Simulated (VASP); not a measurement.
# RaCl2 (Fm-3m) in VASP: notebook, part 2 of 2

VASP 6.6.1.

### Step 4. Single point, PBEsol (48.03 Å³/atom)

This run uses another cell than the first one, of 48.03 Å³/atom.

Contents of INCAR:

```
PREC = Accurate
ENCUT = 500
EDIFF = 1E-6
ISMEAR = 0
SIGMA = 0.05
LREAL = False
LASPH = True
NELM = 120
ALGO = Normal
ISIF = 2
LWAVE = False
LCHARG = False
GGA = PS
NBANDS = 19
GGA_COMPAT = False
```

Contents of KPOINTS:

```
regular mesh
0
Gamma
  4 4 4
```

Contents of POSCAR:

```
RaCl2
1.0
    0.0000000000      4.1609730996      4.1609730996
    4.1609730996      0.0000000000      4.1609730996
    4.1609730996      4.1609730996      0.0000000000
Ra Cl
1 2
Direct
    0.0000000000      0.0000000000      0.0000000000
    0.2500000000      0.2500000000      0.2500000000
    0.7500000000      0.7500000000      0.7500000000
```

Potentials or basis: VASP PAW PBE potentials, release 64 (Ra_sv, Cl).

Run with:

```console
cat potpaw_PBE.64/Ra_sv/POTCAR potpaw_PBE.64/Cl/POTCAR > POTCAR
mpirun -np 1 vasp_std > vasp.out
```

OUTCAR:

```text
PREC = Accurate
   ENCUT = 500
   EDIFF = 1E-6
   ISMEAR = 0
   LREAL = False
   LASPH = True
   NELM = 120
   ISIF = 2
   GGA = PS

 ion  position               nearest neighbor table
   1  0.000  0.000  0.000-
   2  0.250  0.250  0.250-
   3  0.750  0.750  0.750-

  LATTYP: Found a face centered cubic cell.
 ALAT       =     8.3219461992

  Lattice vectors:

 A1 = (   0.0000000000,   4.1609730996,   4.1609730996)
 A2 = (   4.1609730996,   0.0000000000,   4.1609730996)
 A3 = (   4.1609730996,   4.1609730996,   0.0000000000)

Analysis of symmetry for initial positions (statically):
=====================================================================
 Subroutine PRICEL returns:
 Original cell was already a primitive cell.

 Routine SETGRP: Setting up the symmetry group for a
 face centered cubic supercell.

[... 146 lines left out ...]
  ext. energy  EPLUGINS =         0.00000000
  ---------------------------------------------------
  free energy    TOTEN  =       -12.26272914 eV

  energy without entropy =      -12.26272914  energy(sigma->0) =      -12.26272914

 E-fermi :  -1.3970     XC(G=0):  -6.8179

 val. band max:       -1.6489818508   @ k =   0.5000   0.5000   0.0000
 cond. band min:       2.4101923203   @ k =   0.0000   0.0000   0.0000
 fundamental gap:      4.0591741711
 Fermi energy:        -1.3970470881

 k-point     1 :       0.0000    0.0000    0.0000
  band No.  band energies     occupation
      1     -29.6429      2.00000
      2     -13.7873      2.00000
      3     -13.5887      2.00000
      4     -11.1999      2.00000
      5     -11.1999      2.00000
      6     -11.1999      2.00000
[... 153 lines left out ...]
      6     -11.1433      2.00000
[... 11 lines left out ...]
     18       5.6840      0.00000
     19       7.4840      0.00000

------------------------ aborting loop because EDIFF is reached ----------------------------------------

  FORCE on cell =-STRESS in cart. coord.  units (eV):
  Direction    XX          YY          ZZ          XY          YZ          ZX
  --------------------------------------------------------------------------------------
  -------------------------------------------------------------------------------------
  Total       -4.3135577     -4.3135577     -4.3135577      0.0000000     -0.0000000      0.0000000
  in kB      -47.9657757    -47.9657757    -47.9657757      0.0000000     -0.0000000      0.0000000
  external PRESSURE =     -47.9657757 kB  Pullay stress =       0.0000000 kB

 VOLUME and BASIS-vectors are now :
 -----------------------------------------------------------------------------
  energy-cutoff  :      500.00
  volume of cell :      144.08
      direct lattice vectors                 reciprocal lattice vectors
     0.000000000  4.160973100  4.160973100    -0.120164199  0.120164199  0.120164199
     4.160973100  0.000000000  4.160973100     0.120164199 -0.120164199  0.120164199
     4.160973100  4.160973100  0.000000000     0.120164199  0.120164199 -0.120164199

 POSITION                                       TOTAL-FORCE (eV/Angst)
 -----------------------------------------------------------------------------------
      0.00000      0.00000      0.00000        -0.000000     -0.000000     -0.000000
      2.08049      2.08049      2.08049        -0.000000     -0.000000     -0.000000
      6.24146      6.24146      6.24146         0.000000      0.000000      0.000000
 -----------------------------------------------------------------------------------
    total drift:                               -0.000000     -0.000000      0.000000

  FREE ENERGIE OF THE ION-ELECTRON SYSTEM (eV)
  ---------------------------------------------------
  free  energy   TOTEN  =       -12.2627291423 eV

  energy  without entropy=      -12.2627291423  energy(sigma->0) =      -12.26272914
```

stdout:

```text
POSCAR found type information on POSCAR RaCl
 POSCAR found :  2 types and       3 ions
 scaLAPACK will be used
 -----------------------------------------------------------------------------
|                                                                             |
|                                                                             |
|     You enforced a specific xc type in the INCAR file but a different       |
|     I HOPE YOU KNOW WHAT YOU ARE DOING!                                     |
|                                                                             |
 -----------------------------------------------------------------------------

 LDA part: xc-table for (Slater+PW92), standard interpolation
 POSCAR, INCAR and KPOINTS ok, starting setup
 FFT: planning ... GRIDC
 FFT: planning ... GRID_SOFT
 FFT: planning ... GRID
 WAVECAR not read
 entering main loop
```

Wall time 80 s (1 thread of Intel Xeon 8259CL, shared host); peak memory 0.32 GiB.

Results:

- Free energy: -12.2627 eV
- Pressure: -4.8 GPa
- Band gap on the k mesh: 4.06 eV (least direct gap 4.14 eV)

Caveat: the cell stands under tension; the PAW data sets were made with another functional, which shifts forces and pressure a little; spin-orbit coupling is left out, which moves the levels of the heavy elements. A k mesh can miss the band edges.

### Step 5. Single point, PBEsol

This run uses another cell than the first one, of 49.63 Å³/atom.

Contents of INCAR:

```
SYSTEM = RaCl2
  ALGO = Normal
  EDIFF = 1E-6
  ENCUT = 500
  GGA = PS
  GGA_COMPAT = .FALSE.
  ISIF = 2
  ISMEAR = 0
  LASPH = .TRUE.
  LCHARG = .FALSE.
  LREAL = .FALSE.
  LWAVE = .FALSE.
  NBANDS = 19
  NELM = 120
  PREC = Accurate
  SIGMA = 0.05
```

Contents of KPOINTS:

```
k-points
0
G
  4 4 4
  0 0 0
```

Contents of POSCAR:

```
RaCl2
1.0
    0.0000000000      4.2065988160      4.2065988160
    4.2065988160      0.0000000000      4.2065988160
    4.2065988160      4.2065988160      0.0000000000
Ra Cl
1 2
Direct
    0.0000000000      0.0000000000      0.0000000000
    0.2500000000      0.2500000000      0.2500000000
    0.7500000000      0.7500000000      0.7500000000
```

Run with:

```console
cat potpaw_PBE.64/Ra_sv/POTCAR potpaw_PBE.64/Cl/POTCAR > POTCAR
mpirun -np 1 vasp_std > vasp.out
```

Run time: 76 s. Hardware: 1 thread of Intel Xeon 8259CL, shared host; peak memory 0.32 GiB.

It converged, with:

- Free energy: -12.1193 eV
- Pressure: -4.9 GPa
- Band gap on the k mesh: 3.97 eV (least direct gap 4.05 eV)

Levels at points of the mesh, in eV from the valence-band top:
| k point | band 10 | band 11 | band 12 | band 13 | band 14 | band 15 |
| --- | --- | --- | --- | --- | --- | --- |
| (0.00, 0.00, 0.00) | -0.08 | -0.08 | -0.08 | 3.97 | 5.95 | 5.95 |
| (0.50, 0.00, 0.00) | -0.45 | -0.34 | -0.34 | 5.78 | 6.24 | 6.24 |
| (0.50, 0.50, 0.00) | -0.14 | -0.14 | 0.00 | 5.46 | 5.97 | 6.84 |

Caveat: the cell stands under tension; the PAW data sets were made with another functional, which shifts forces and pressure a little; spin-orbit coupling is left out, which moves the levels of the heavy elements. A k mesh can miss the band edges.

### Step 6. Overview

| cell | gap on the mesh (eV) | pressure (GPa) |
| --- | --- | --- |
| a = 5.687 Å, angles 60.0°, 3 atoms | 4.36 | -4.3 |
| a = 5.785 Å, angles 60.0°, 3 atoms | 4.21 | -4.6 |
| a = 5.885 Å, angles 60.0°, 3 atoms | 4.06 | -4.8 |
| a = 5.949 Å, angles 60.0°, 3 atoms | 3.97 | -4.9 |

Alike in all rows: task single point; level PBEsol; potentials or basis VASP PAW PBE potentials, release 64 (Ra_sv, Cl); no spin polarisation; k mesh 4 × 4 × 4; cutoff (eV) 500; smearing gaussian 0.05 eV.

Caveats: the cell stands under tension; the PAW data sets were made with another functional, which shifts forces and pressure a little; spin-orbit coupling is left out, which moves the levels of the heavy elements.

Total energies depend on the potentials used, so only differences within one code and one set of settings carry meaning.
